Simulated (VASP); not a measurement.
# Mg3Sn3N (Pm-3m) in VASP: further runs

Runs on Mg3Sn3N. Level: PBE. Tasks: relaxation of cell and atoms.

Everything below comes from runs of VASP 6.6.1. Logs are shortened: lines on timing, memory, paths and dates and some standing lists are left out, and cuts for length are marked.

**1. The cell of the first run**

It takes space group Pm-3m (No. 221, cubic). Conventional cell: a = 5.409 Å, b = 5.409 Å, c = 5.409 Å, α = 90.00°, β = 90.00°, γ = 90.00°. Within 3.6 Å of Mg (site symmetry 4/mmm) lie 4 Sn at 2.70 Å and 2 N at 2.70 Å. Sn (site symmetry 4/mmm) has 4 Mg at 2.70 Å within 3.6 Å. N (site symmetry m-3m) has 6 Mg at 2.70 Å within 3.6 Å.

The cell was generated, and may not be a known phase.

**2. Relaxation of cell and atoms, PBE**

INCAR reads:

```
PREC = Accurate
ENCUT = 600
EDIFF = 1E-7
ISMEAR = 0
SIGMA = 0.2
LREAL = F
LASPH = T
NELM = 120
ALGO = Normal
ISIF = 3
LWAVE = F
LCHARG = F
GGA = PE
IBRION = 2
NSW = 36
EDIFFG = -0.08
GGA_COMPAT = F
NELMIN = 4
```

KPOINTS reads:

```
regular mesh
0
Gamma
  3 3 3
```

POSCAR reads:

```
Mg3Sn3N
1.0
    5.4089961900      0.0000000000      0.0000000000
    0.0000000000      5.4089961900      0.0000000000
    0.0000000000      0.0000000000      5.4089961900
Mg Sn N
3 3 1
Direct
    0.0000000000      0.5000000000      0.5000000000
    0.5000000000      0.0000000000      0.5000000000
    0.5000000000      0.5000000000      0.0000000000
    0.5000000000      0.0000000000      0.0000000000
    0.0000000000      0.5000000000      0.0000000000
    0.0000000000      0.0000000000      0.5000000000
    0.5000000000      0.5000000000      0.5000000000
```

Potentials or basis: VASP PAW PBE potentials, release 64 (Mg, Sn_d, N).

Started as:

```console
$ cat potpaw_PBE.64/Mg/POTCAR potpaw_PBE.64/Sn_d/POTCAR potpaw_PBE.64/N/POTCAR > POTCAR
$ mpirun -np 1 vasp_std > vasp.out
```

OUTCAR:

```text
PREC = Accurate
   ENCUT = 600
   EDIFF = 1E-7
   ISMEAR = 0
   LREAL = F
   LASPH = T
   NELM = 120
   ISIF = 3
   GGA = PE
   IBRION = 2
   NSW = 36
   EDIFFG = -0.08
   NELMIN = 4

 ion  position               nearest neighbor table
   1  0.000  0.500  0.500-   5 2.70   6 2.70   7 2.70   5 2.70   6 2.70   7 2.70
   2  0.500  0.000  0.500-   4 2.70   6 2.70   7 2.70   4 2.70   7 2.70   6 2.70
   3  0.500  0.500  0.000-   4 2.70   5 2.70   7 2.70   7 2.70   4 2.70   5 2.70
   4  0.500  0.000  0.000-   2 2.70   3 2.70   2 2.70   3 2.70
   5  0.000  0.500  0.000-   1 2.70   3 2.70   1 2.70   3 2.70
   6  0.000  0.000  0.500-   1 2.70   2 2.70   1 2.70   2 2.70
   7  0.500  0.500  0.500-   1 2.70   2 2.70   3 2.70   3 2.70   2 2.70   1 2.70

  LATTYP: Found a simple cubic cell.
 ALAT       =     5.4089961900

  Lattice vectors:

 A1 = (   5.4089961900,   0.0000000000,   0.0000000000)
 A2 = (   0.0000000000,   5.4089961900,   0.0000000000)
 A3 = (   0.0000000000,   0.0000000000,   5.4089961900)

Analysis of symmetry for initial positions (statically):
=====================================================================
 Subroutine PRICEL returns:
 Original cell was already a primitive cell.

 Routine SETGRP: Setting up the symmetry group for a
 simple cubic supercell.

 Subroutine GETGRP returns: Found 48 space group operations
 (whereof 48 operations were pure point group operations)
 out of a pool of 48 trial point group operations.

The static configuration has the point symmetry O_h .

Analysis of symmetry for dynamics (positions and initial velocities):
=====================================================================
 Subroutine PRICEL returns:
 Original cell was already a primitive cell.

 Routine SETGRP: Setting up the symmetry group for a
 simple cubic supercell.

 Subroutine GETGRP returns: Found 48 space group operations
 (whereof 48 operations were pure point group operations)
 out of a pool of 48 trial point group operations.

The dynamic configuration has the point symmetry O_h .

 Subroutine INISYM returns: Found 48 space group operations
 (whereof 48 operations are pure point group operations),
 and found     1 'primitive' translations
[... 291 lines left out ...]
  energy-cutoff  :      600.00
  volume of cell :      158.25
      direct lattice vectors                 reciprocal lattice vectors
     5.408996190  0.000000000  0.000000000     0.184877187  0.000000000  0.000000000
     0.000000000  5.408996190  0.000000000     0.000000000  0.184877187  0.000000000
     0.000000000  0.000000000  5.408996190     0.000000000  0.000000000  0.184877187

 POSITION                                       TOTAL-FORCE (eV/Angst)
 -----------------------------------------------------------------------------------
      0.00000      2.70450      2.70450         0.000000      0.000000      0.000000
      2.70450      0.00000      2.70450         0.000000      0.000000      0.000000
      2.70450      2.70450      0.00000         0.000000      0.000000      0.000000
      2.70450      0.00000      0.00000         0.000000      0.000000      0.000000
      0.00000      2.70450      0.00000         0.000000      0.000000      0.000000
      0.00000      0.00000      2.70450         0.000000      0.000000      0.000000
      2.70450      2.70450      2.70450         0.000000      0.000000      0.000000
 -----------------------------------------------------------------------------------
    total drift:                                0.000000      0.000000      0.000000

  FREE ENERGIE OF THE ION-ELECTRON SYSTEM (eV)
  ---------------------------------------------------
  free  energy   TOTEN  =       -20.1915581244 eV

  energy  without entropy=      -20.0272258030  energy(sigma->0) =      -20.10939196

--------------------------------------- Ionic step        2  -------------------------------------------

 number of electron      52.9999980 magnetization

 Free energy of the ion-electron system (eV)
  ---------------------------------------------------
  ext. energy  EPLUGINS =         0.00000000
  ---------------------------------------------------
  free energy    TOTEN  =       -20.30991095 eV

  energy without entropy =      -20.13560091  energy(sigma->0) =      -20.22275593

 E-fermi :   4.3418     XC(G=0):  -9.2194

 val. band max:        4.2679996393   @ k =   0.3333   0.0000   0.0000
 cond. band min:       4.3776035591   @ k =   0.3333   0.3333   0.0000
 fundamental gap:      0.1096039198
 Fermi energy:         4.3417804034

 k-point     1 :       0.0000    0.0000    0.0000
  band No.  band energies     occupation
      1     -17.0818      2.00000
      2     -17.0552      2.00000
      3     -17.0552      2.00000
      4     -17.0488      2.00000
      5     -17.0488      2.00000
      6     -17.0488      2.00000
[... 125 lines left out ...]
     30       6.9265      0.00000
     31       6.9265      0.00000

------------------------ aborting loop because EDIFF is reached ----------------------------------------

  FORCE on cell =-STRESS in cart. coord.  units (eV):
  Direction    XX          YY          ZZ          XY          YZ          ZX
  --------------------------------------------------------------------------------------
  -------------------------------------------------------------------------------------
  Total        0.0272652      0.0272652      0.0272652      0.0000000     -0.0000000      0.0000000
  in kB        0.2573019      0.2573019      0.2573019      0.0000000     -0.0000000      0.0000000
  external PRESSURE =       0.2573019 kB  Pullay stress =       0.0000000 kB

 VOLUME and BASIS-vectors are now :
 -----------------------------------------------------------------------------
  energy-cutoff  :      600.00
  volume of cell :      169.78
      direct lattice vectors                 reciprocal lattice vectors
     5.537223519 -0.000000000  0.000000000     0.180595924  0.000000000  0.000000000
    -0.000000000  5.537223519  0.000000000     0.000000000  0.180595924  0.000000000
    -0.000000000 -0.000000000  5.537223519    -0.000000000 -0.000000000  0.180595924

 POSITION                                       TOTAL-FORCE (eV/Angst)
 -----------------------------------------------------------------------------------
     -0.00000      2.76861      2.76861        -0.000000      0.000000      0.000000
      2.76861     -0.00000      2.76861         0.000000     -0.000000      0.000000
      2.76861      2.76861      0.00000         0.000000      0.000000      0.000000
      2.76861     -0.00000      0.00000         0.000000      0.000000      0.000000
     -0.00000      2.76861      0.00000        -0.000000      0.000000      0.000000
     -0.00000     -0.00000      2.76861         0.000000     -0.000000      0.000000
      2.76861      2.76861      2.76861        -0.000000      0.000000      0.000000
 -----------------------------------------------------------------------------------
    total drift:                                0.000000      0.000000      0.000000

  FREE ENERGIE OF THE ION-ELECTRON SYSTEM (eV)
  ---------------------------------------------------
  free  energy   TOTEN  =       -20.3099109464 eV

  energy  without entropy=      -20.1356009130  energy(sigma->0) =      -20.22275593

 reached required accuracy - stopping structural energy minimisation
```

OSZICAR:

```text
N       E                     dE             d eps       ncg     rms          rms(c)
DAV:   1     0.524287584146E+03    0.52429E+03   -0.27328E+04   248   0.234E+03
DAV:   2     0.560797848984E+02   -0.46821E+03   -0.46241E+03   248   0.596E+02
DAV:   3    -0.184642049315E+02   -0.74544E+02   -0.73527E+02   320   0.199E+02
[... 25 lines left out ...]
DAV:   8    -0.203100142625E+02    0.10044E-03   -0.30646E-04   293   0.945E-02    0.426E-02
DAV:   9    -0.203099103449E+02    0.10392E-03   -0.16886E-04   285   0.109E-01    0.443E-03
DAV:  10    -0.203099105080E+02   -0.16307E-06   -0.78094E-06   309   0.208E-02    0.639E-03
DAV:  11    -0.203099108552E+02   -0.34719E-06   -0.17042E-06   269   0.544E-03    0.164E-03
DAV:  12    -0.203099109464E+02   -0.91225E-07   -0.48932E-07   245   0.282E-03
   2 F= -.20309911E+02 E0= -.20222756E+02  d E =-.118353E+00
```

Run time: 2.1 min. Hardware: 1 thread of Intel Xeon 8481C, shared host; peak memory 0.34 GiB.

Results:

| Property | Result |
| --- | --- |
| Free energy | -20.3099 eV |
| Relaxed volume | 24.25 Å³/atom |
| Relaxed cell | a = 5.537 Å, b = 5.537 Å, c = 5.537 Å, α = 90.00°, β = 90.00°, γ = 90.00° |
| Space group after relaxing (to 0.1 Å) | Pm-3m (No. 221) |
| Energy gained by relaxing | 16.9 meV/atom |
| Ionic steps | 2 |
| Pressure after relaxing | 0.0 GPa |
| Band gap on the k mesh | zero (an odd number of electrons rules out a gap without spin polarisation) |

Step by step:
```csv
step,energy change (eV),largest force (eV/Å),pressure (GPa),volume (Å³)
1,0.0000,0.0000,3.48,158.25
2,-0.1184,0.0000,0.03,169.78
```

Final structure:
```xyz
7
Lattice="5.5372 0.0000 0.0000 0.0000 5.5372 0.0000 0.0000 0.0000 5.5372" Properties=species:S:1:pos:R:3 pbc="T T T"
Mg    0.0000    2.7686    2.7686
Mg    2.7686    0.0000    2.7686
Mg    2.7686    2.7686    0.0000
Sn    2.7686    0.0000    0.0000
Sn    0.0000    2.7686    0.0000
Sn    0.0000    0.0000    2.7686
N     2.7686    2.7686    2.7686
```

Caveat: the k points lie up to 0.38 Å⁻¹ apart in the final cell, too coarse for converged energies and pressures of a metal; spin-orbit coupling is left out, which moves the levels of the heavy elements.

**3. Relaxation of cell and atoms, PBE (atoms taken out)**

INCAR reads:

```
PREC = Accurate
ENCUT = 600
EDIFF = 1E-7
ISMEAR = 0
SIGMA = 0.2
LREAL = False
LASPH = True
NELM = 120
ALGO = Normal
ISIF = 3
LWAVE = False
LCHARG = False
GGA = PE
IBRION = 2
NSW = 36
EDIFFG = -0.08
GGA_COMPAT = False
NELMIN = 4
```

KPOINTS reads:

```
Automatic mesh
0
Gamma
  3 3 3
```

POSCAR reads:

```
Mg3Sn3N
1.0
    5.1800000000      0.0000000000      0.0000000000
    0.0000000000      5.1800000000      0.0000000000
    0.0000000000      0.0000000000      5.1800000000
Mg Sn N
3 3 1
Direct
    0.5000000000      0.0000000000      0.0000000000
    0.0000000000      0.5000000000      0.0000000000
    0.0000000000      0.0000000000      0.5000000000
    0.0000000000      0.5000000000      0.5000000000
    0.5000000000      0.0000000000      0.5000000000
    0.5000000000      0.5000000000      0.0000000000
    0.0000000000      0.0000000000      0.0000000000
```

Potentials or basis: VASP PAW PBE potentials, release 64 (Mg, Sn_d, N).

Started as:

```console
$ cat potpaw_PBE.64/Mg/POTCAR potpaw_PBE.64/Sn_d/POTCAR potpaw_PBE.64/N/POTCAR > POTCAR
$ mpirun -np 1 vasp_std > vasp.out
```

OUTCAR:

```text
PREC = Accurate
   ENCUT = 600
   EDIFF = 1E-7
   ISMEAR = 0
   LREAL = False
   LASPH = True
   NELM = 120
   ISIF = 3
   GGA = PE
   IBRION = 2
   NSW = 36
   EDIFFG = -0.08
   NELMIN = 4

 ion  position               nearest neighbor table
   1  0.500  0.000  0.000-   5 2.59   6 2.59   7 2.59   5 2.59   6 2.59   7 2.59
   2  0.000  0.500  0.000-   4 2.59   6 2.59   7 2.59   4 2.59   7 2.59   6 2.59
   3  0.000  0.000  0.500-   4 2.59   5 2.59   7 2.59   7 2.59   4 2.59   5 2.59
   4  0.000  0.500  0.500-   2 2.59   3 2.59   2 2.59   3 2.59   5 3.66   6 3.66   6 3.66   5 3.66
                             5 3.66   6 3.66   6 3.66   5 3.66
   5  0.500  0.000  0.500-   1 2.59   3 2.59   1 2.59   3 2.59   4 3.66   6 3.66   4 3.66   6 3.66
                             6 3.66   6 3.66   4 3.66   4 3.66
   6  0.500  0.500  0.000-   1 2.59   2 2.59   1 2.59   2 2.59   4 3.66   5 3.66   4 3.66   5 3.66
                             5 3.66   5 3.66   4 3.66   4 3.66
   7  0.000  0.000  0.000-   1 2.59   2 2.59   3 2.59   3 2.59   2 2.59   1 2.59

  LATTYP: Found a simple cubic cell.
 ALAT       =     5.1800000000

  Lattice vectors:

 A1 = (   5.1800000000,   0.0000000000,   0.0000000000)
 A2 = (   0.0000000000,   5.1800000000,   0.0000000000)
 A3 = (   0.0000000000,   0.0000000000,   5.1800000000)

Analysis of symmetry for initial positions (statically):
=====================================================================
 Subroutine PRICEL returns:
 Original cell was already a primitive cell.

 Routine SETGRP: Setting up the symmetry group for a
 simple cubic supercell.
[... 145 lines left out ...]
 NGX is ok and might be reduce to    42

--------------------------------------- Ionic step        1  -------------------------------------------

 number of electron      52.9999974 magnetization

 Free energy of the ion-electron system (eV)
  ---------------------------------------------------
  ext. energy  EPLUGINS =         0.00000000
  ---------------------------------------------------
  free energy    TOTEN  =       -19.25884055 eV

  energy without entropy =      -19.11675334  energy(sigma->0) =      -19.18779695

 E-fermi :   6.1644     XC(G=0): -10.0570

 val. band max:        6.0768331692   @ k =   0.3333   0.0000   0.0000
 cond. band min:       6.2298585811   @ k =   0.3333   0.3333   0.0000
 fundamental gap:      0.1530254119
 Fermi energy:         6.1643980644

 k-point     1 :       0.0000    0.0000    0.0000
  band No.  band energies     occupation
      1     -15.4503      2.00000
      2     -15.4503      2.00000
      3     -15.4170      2.00000
      4     -15.3937      2.00000
      5     -15.3937      2.00000
      6     -15.3937      2.00000
[... 206 lines left out ...]
--------------------------------------- Ionic step        3  -------------------------------------------

 number of electron      52.9999997 magnetization

 Free energy of the ion-electron system (eV)
  ---------------------------------------------------
  ext. energy  EPLUGINS =         0.00000000
  ---------------------------------------------------
  free energy    TOTEN  =       -20.30434649 eV

  energy without entropy =      -20.13020326  energy(sigma->0) =      -20.21727488

 E-fermi :   4.3525     XC(G=0):  -9.2246

 val. band max:        4.2785794233   @ k =   0.3333   0.0000   0.0000
 cond. band min:       4.3883921848   @ k =   0.3333   0.3333   0.0000
 fundamental gap:      0.1098127615
 Fermi energy:         4.3524516237

 k-point     1 :       0.0000    0.0000    0.0000
  band No.  band energies     occupation
      1     -17.0717      2.00000
      2     -17.0451      2.00000
      3     -17.0451      2.00000
      4     -17.0388      2.00000
      5     -17.0388      2.00000
      6     -17.0388      2.00000
[... 159 lines left out ...]
  FREE ENERGIE OF THE ION-ELECTRON SYSTEM (eV)
  ---------------------------------------------------
  free  energy   TOTEN  =       -20.3043464902 eV

  energy  without entropy=      -20.1302032603  energy(sigma->0) =      -20.21727488

 reached required accuracy - stopping structural energy minimisation
```

OSZICAR:

```text
N       E                     dE             d eps       ncg     rms          rms(c)
DAV:   1     0.511649337354E+03    0.51165E+03   -0.27516E+04   255   0.243E+03
DAV:   2     0.523966895152E+02   -0.45925E+03   -0.45437E+03   248   0.604E+02
DAV:   3    -0.179918341455E+02   -0.70389E+02   -0.69425E+02   320   0.192E+02
[... 42 lines left out ...]
DAV:   8    -0.203043456969E+02    0.16425E-06   -0.11335E-05   301   0.233E-02    0.698E-03
DAV:   9    -0.203043466318E+02   -0.93490E-06   -0.20425E-06   269   0.148E-02    0.356E-03
DAV:  10    -0.203043466678E+02   -0.35985E-07   -0.10849E-06   230   0.350E-03    0.807E-04
DAV:  11    -0.203043465363E+02    0.13147E-06   -0.55154E-08   124   0.170E-03    0.234E-04
DAV:  12    -0.203043464902E+02    0.46060E-07   -0.14728E-08   124   0.787E-04
   3 F= -.20304346E+02 E0= -.20217275E+02  d E =-.104551E+01
```

CONTCAR:

```text
Mg3Sn3N
   1.00000000000000
     5.5348407612359773   -0.0000000000000000    0.0000000000000000
     0.0000000000000000    5.5348407612359773    0.0000000000000000
    -0.0000000000000000   -0.0000000000000000    5.5348407612359773
  Mg              Sn              N
     3     3     1
Direct
     0.5000000000000000    0.0000000000000000    0.0000000000000000
     0.0000000000000000    0.5000000000000000    0.0000000000000000
     0.0000000000000000    0.0000000000000000    0.5000000000000000
     0.0000000000000000    0.5000000000000000    0.5000000000000000
     0.5000000000000000    0.0000000000000000    0.5000000000000000
     0.5000000000000000    0.5000000000000000    0.0000000000000000
     0.0000000000000000    0.0000000000000000    0.0000000000000000

  0.00000000E+00  0.00000000E+00  0.00000000E+00
  0.00000000E+00  0.00000000E+00  0.00000000E+00
  0.00000000E+00  0.00000000E+00  0.00000000E+00
  0.00000000E+00  0.00000000E+00  0.00000000E+00
  0.00000000E+00  0.00000000E+00  0.00000000E+00
  0.00000000E+00  0.00000000E+00  0.00000000E+00
  0.00000000E+00  0.00000000E+00  0.00000000E+00
```

Wall time 97 s (1 thread of Intel Xeon 8481C, shared host); peak memory 0.27 GiB.

Results:

```yaml
Free_energy: -20.3043 eV
Relaxed_volume: 24.22 Å³/atom
Relaxed_cell: a = 5.535 Å, b = 5.535 Å, c = 5.535 Å, α = 90.00°, β = 90.00°, γ = 90.00°
Space_group_after_relaxing_to_0.1_Å: Pm-3m (No. 221)
Energy_gained_by_relaxing: 149.4 meV/atom
Ionic_steps: 3
Pressure_after_relaxing: 0.1 GPa
Band_gap_on_the_k_mesh: zero (an odd number of electrons rules out a gap without spin polarisation)
```

The path:
| step | energy change (eV) | largest force (eV/Å) | pressure (GPa) | volume (Å³) |
| --- | --- | --- | --- | --- |
| 1 | 0.0000 | 0.0000 | 12.93 | 138.99 |
| 2 | -1.0342 | 0.0000 | -0.92 | 173.78 |
| 3 | -1.0455 | 0.0000 | 0.08 | 169.56 |

Final structure:
```xyz
7
Lattice="5.5348 0.0000 0.0000 0.0000 5.5348 0.0000 0.0000 0.0000 5.5348" Properties=species:S:1:pos:R:3 pbc="T T T"
Mg    2.7674    0.0000    0.0000
Mg    0.0000    2.7674    0.0000
Mg    0.0000    0.0000    2.7674
Sn    0.0000    2.7674    2.7674
Sn    2.7674    0.0000    2.7674
Sn    2.7674    2.7674    0.0000
N     0.0000    0.0000    0.0000
```

Caveat: the k points lie up to 0.38 Å⁻¹ apart in the final cell, too coarse for converged energies and pressures of a metal; the cell differs from its parent crystal (atoms taken out); the volume moved by over 15 % at a fixed basis, so the end points are rough; spin-orbit coupling is left out, which moves the levels of the heavy elements.

The gap in the log of VASP goes by the Fermi energy; the results here count the filled bands.